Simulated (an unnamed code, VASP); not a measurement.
**BaNa3: VASP beside the unnamed code**

The input INCAR:

```
SYSTEM = BaNa3
  PREC = Accurate
  ENCUT = 600
  EDIFF = 1E-7
  ISMEAR = 0
  SIGMA = 0.1
  LREAL = .FALSE.
  LASPH = .TRUE.
  NELM = 80
  ALGO = Normal
  ISIF = 3
  LWAVE = .FALSE.
  LCHARG = .FALSE.
  GGA = PE
  IBRION = 2
  NSW = 90
  EDIFFG = -0.04
```

KPOINTS

```
Automatic mesh
0
G
  4 4 4
  0 0 0
```

File POSCAR:

```
BaNa3
1.0
    4.6032348770      0.0000000000      0.0000000000
    0.0000000000      4.6032348770      0.0000000000
    0.0000000000      0.0000000000      4.6032348770
Na Ba
3 1
Direct
    0.0000000000      0.5000000000      0.5000000000
    0.5000000000      0.0000000000      0.5000000000
    0.5000000000      0.5000000000      0.0000000000
    0.0000000000      0.0000000000      0.0000000000
```

Input for the unnamed code:

```yaml
crystal:
  lattice:
    - [4.603234877, 0.0, 0.0]
    - [0.0, 4.603234877, 0.0]
    - [0.0, 0.0, 4.603234877]
  atoms:
    - { symbol: Na, position: [0.0, 0.5, 0.5] }
    - { symbol: Na, position: [0.5, 0.0, 0.5] }
    - { symbol: Na, position: [0.5, 0.5, 0.0] }
    - { symbol: Ba, position: [0.0, 0.0, 0.0] }
basis:
  ecutwfc: 420
kpoints:
  mp_grid: { grid: [4, 4, 4] }
hamiltonian:
  xc: pbe
scf:
  occupations: { method: gaussian, width: 0.1 }
  lower_state_search: "off"
output:
  forces: true
  stress: true
  eigenvalues: true
relax:
  adjacent_minimum: "off"
  f_tol: 0.04
  max_steps: 70
  cell: { stress_tol: 0.4 }
```

Alike in both runs: task relaxation of cell and atoms; functional PBE; k mesh 4 × 4 × 4; occupations gaussian, width 0.1 eV; no spin polarisation.

|  | VASP | unnamed code |
| --- | --- | --- |
| version | VASP 6.6.1 | unnamed code |
| potentials or method | VASP PAW PBE potentials, release 64 (Na_pv, Ba_sv), cutoff 600 eV | scalar-relativistic, plane waves, PAW |
| valence electrons in the cell | 31 | 37 |

|  | VASP | unnamed code | unnamed code less VASP |
| --- | --- | --- | --- |
| gap on the k mesh at the Fermi level, each at its own relaxed structure (eV) | none | none | - |
| relaxed volume (Å³/atom) | 46.13 | 46.82 | +0.689 |
| relaxed length of the cell vector where the two differ most in proportion (Å) | 5.693 | 5.721 | +0.0282 |

A gap of «none» marks a metal or a gap that the smearing closes. VASP's potentials hold 31 valence electrons a cell and the unnamed code's 37, so a difference there can come from the potentials and not from the codes.

Neither program's run includes spin-orbit coupling. Noted on VASP's run: the volume moved by over 15 %.

Cost of the runs:

|  | VASP | unnamed code |
| --- | --- | --- |
| wall time | not given | 36 s |
| run on | 1 core | 1 thread |
| processor | Intel Xeon Platinum 8488C (Sapphire Rapids) | Intel Xeon Platinum 8259CL (Skylake/Cascade Lake) |
| launch command | `mpirun -np 1 vasp_std > vasp.out` | `dft run input.yaml --threads 1 --pin off --max-ram 2560MiB --backend cpu --events-out ev --progress --plain --runs-dir out` |

Each time is that of a single run on a shared host, so it is rough. The unnamed code's time covers its whole relaxation, of 9 steps. The unnamed code was a development build.
